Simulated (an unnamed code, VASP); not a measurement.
## Na2ZnSb in VASP and in the unnamed code

The input POSCAR:

```
Na2ZnSb
1.0
    4.8498220000      3.9147000000      0.0000000000
    4.8498220000     -3.9147000000      0.0000000000
    0.0000000000      0.0000000000     -5.8038310000
Sb Zn Na
2 2 4
Direct
    0.7685800000      0.2314200000      0.7500000000
    0.2314200000      0.7685800000      0.2500000000
    0.5000000000      0.5000000000      0.0000000000
    0.5000000000      0.5000000000      0.5000000000
    0.3153400000      0.0342400000      0.7500000000
    0.6846600000      0.9657600000      0.2500000000
    0.0342400000      0.3153400000      0.2500000000
    0.9657600000      0.6846600000      0.7500000000
```

File INCAR.step1:

```
PREC = Accurate
ENCUT = 520
ISMEAR = -1
SIGMA = 0.1
LREAL = F
LASPH = T
NELM = 150
ISPIN = 2
MAGMOM = 0.2 0.2 0.2 0.2 0.2 0.2 0.2 0.2
NBANDS = 45
GGA = PE
ALGO = Normal
EDIFF = 1E-4
LWAVE = T
LCHARG = F
```

File INCAR.step2:

```
PREC = Accurate
ENCUT = 520
EDIFF = 1E-6
ISMEAR = -1
SIGMA = 0.1
LREAL = F
LASPH = T
NELM = 150
ALGO = Normal
ISIF = 2
LWAVE = F
LCHARG = F
ISPIN = 2
MAGMOM = 0.2 0.2 0.2 0.2 0.2 0.2 0.2 0.2
LORBIT = 11
METAGGA = R2SCAN
LMIXTAU = T
NBANDS = 45
ISTART = 1
```

File KPOINTS:

```
regular mesh
0
Gamma
  3 3 3
```

Input for the unnamed code:

```yaml
crystal:
  lattice:
    - [4.849822, 3.9147, 0.0]
    - [4.849822, -3.9147, 0.0]
    - [0.0, 0.0, -5.803831]
  atoms:
    - { symbol: Sb, position: [0.76858, 0.23142, 0.75], spin: 0.2 }
    - { symbol: Sb, position: [0.23142, 0.76858, 0.25], spin: 0.2 }
    - { symbol: Zn, position: [0.5, 0.5, 0.0], spin: 0.2 }
    - { symbol: Zn, position: [0.5, 0.5, 0.5], spin: 0.2 }
    - { symbol: Na, position: [0.31534, 0.03424, 0.75], spin: 0.2 }
    - { symbol: Na, position: [0.68466, 0.96576, 0.25], spin: 0.2 }
    - { symbol: Na, position: [0.03424, 0.31534, 0.25], spin: 0.2 }
    - { symbol: Na, position: [0.96576, 0.68466, 0.75], spin: 0.2 }
  symmetry: { tolerance: 0.0003 }
kpoints:
  mp_grid: { grid: [3, 3, 3], shift: [0, 0, 0] }
magnetization:
  spin_polarized: true
scf:
  occupations: { method: fermi_dirac }
hamiltonian:
  pseudopotentials: { kind: paw }
  xc: r2scan
basis:
  ecutwfc: 500
output:
  forces: true
  stress: true
  eigenvalues: true
```

Alike in both runs: task single point; functional r2SCAN; k mesh 3 × 3 × 3; collinear spin.

|  | VASP | unnamed code |
| --- | --- | --- |
| version | VASP 6.6.1 | unnamed code |
| potentials or method | VASP PAW PBE potentials, release 64 (Sb, Zn, Na_pv) | PAW plane waves |
| plane-wave cutoff (eV) | 520 | 500 |
| occupations | fermi-dirac, width 0.1 eV | fermi-dirac |
| valence electrons in the cell | 62 | 90 |

The unnamed code gave:

| Property | Result |
| --- | --- |
| gap on the k mesh at the Fermi level (eV) | none |
| pressure (GPa) | -0.5 |
| traceless stress, the component that is largest in VASP (GPa) | 2.22 |
| rms of the force components (eV/Å) | 0.283 |
| net moment per atom (μB) | 0.00 |

Task: Which values does VASP return?

Result: gap on the k mesh at the Fermi level (eV): none; pressure (GPa): -0.4; traceless stress, the component that is largest in VASP (GPa): 2.30; rms of the force components (eV/Å): 0.297; net moment per atom (μB): 0.00.

VASP's potentials were made for PBE, not for r2SCAN. Atom by atom the forces differ by 0.015 eV/Å (rms over components). A gap of «none» marks a metal or a gap that the smearing closes. VASP's potentials hold 62 valence electrons a cell and the unnamed code's 90, so a difference there can come from the potentials and not from the codes. The unnamed code's warnings: seeded moment not kept, stability check not made.

The k mesh is coarse, so the values compare programs but aren't converged. Spin-orbit coupling is off throughout.

Time and hardware:

- unnamed code: 41 s of wall time on 1 thread of an AMD EPYC 7R13 (Zen 3), started by `dft run input.yaml --threads 1 --pin off --max-ram 2560MiB --backend cpu --events-out ev --progress --plain --runs-dir out`.

Each run was timed once on a host shared with other jobs, which can slow it. A run may also have computed things that aren't shown. The unnamed code was a development build. These times show the scale of the cost.
